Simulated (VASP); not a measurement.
MoSe: single point with PBEsol-based screened hybrid with 25 % exact exchange

MoSe:

```
Mo Se
1.0
     0.00000    2.89288    2.89288
     2.89288    0.00000    2.89288
     2.89288    2.89288    0.00000
Mo Se
1 1
Direct
  0.00000 0.00000 0.00000
  0.50000 0.50000 0.50000
```

```json
{
  "Program": "VASP 6.6.1",
  "Task": "single point",
  "Functional": "PBEsol-based screened hybrid with 25 % exact exchange",
  "Potentials or basis": "VASP PAW PBE potentials, release 64 (Mo_sv, Se)",
  "Cutoff": "450 eV",
  "k mesh": "4 × 4 × 4",
  "Occupations": "fermi-dirac, width 0.05 eV",
  "Spin": "no spin polarisation"
}
```

The pressure is -26.4 GPa and the band gap on the k mesh is zero (bands 10 and 11 overlap by 1.52 eV).

Levels at points of the mesh, in eV from the Fermi level:
| k point | band 6 | band 7 | band 8 | band 9 | band 10 | band 11 | band 12 | band 13 | band 14 | band 15 |
| --- | --- | --- | --- | --- | --- | --- | --- | --- | --- | --- |
| (0.00, 0.00, 0.00) | -2.40 | -2.40 | -2.40 | -1.53 | -1.53 | -1.53 | -0.71 | -0.71 | 1.22 | 8.80 |
| (0.50, 0.00, 0.00) | -6.81 | -4.69 | -4.69 | -0.24 | -0.24 | 0.29 | 2.86 | 3.61 | 3.61 | 6.28 |
| (0.50, 0.50, 0.00) | -5.60 | -3.65 | -3.65 | -2.61 | -0.08 | 0.28 | 0.28 | 1.22 | 2.04 | 8.44 |

Run time: 8.5 min on 4 MPI ranks on Intel(R) Xeon(R) Platinum 8259CL CPU @ 2.50GHz (Skylake/Cascade Lake) (shared host), peak memory 0.25 GiB a rank.

Caveat: the k points lie up to 0.47 Å⁻¹ apart, too coarse for converged energies and pressures of a metal; the PAW data sets were made with another functional, which shifts forces and pressure a little.
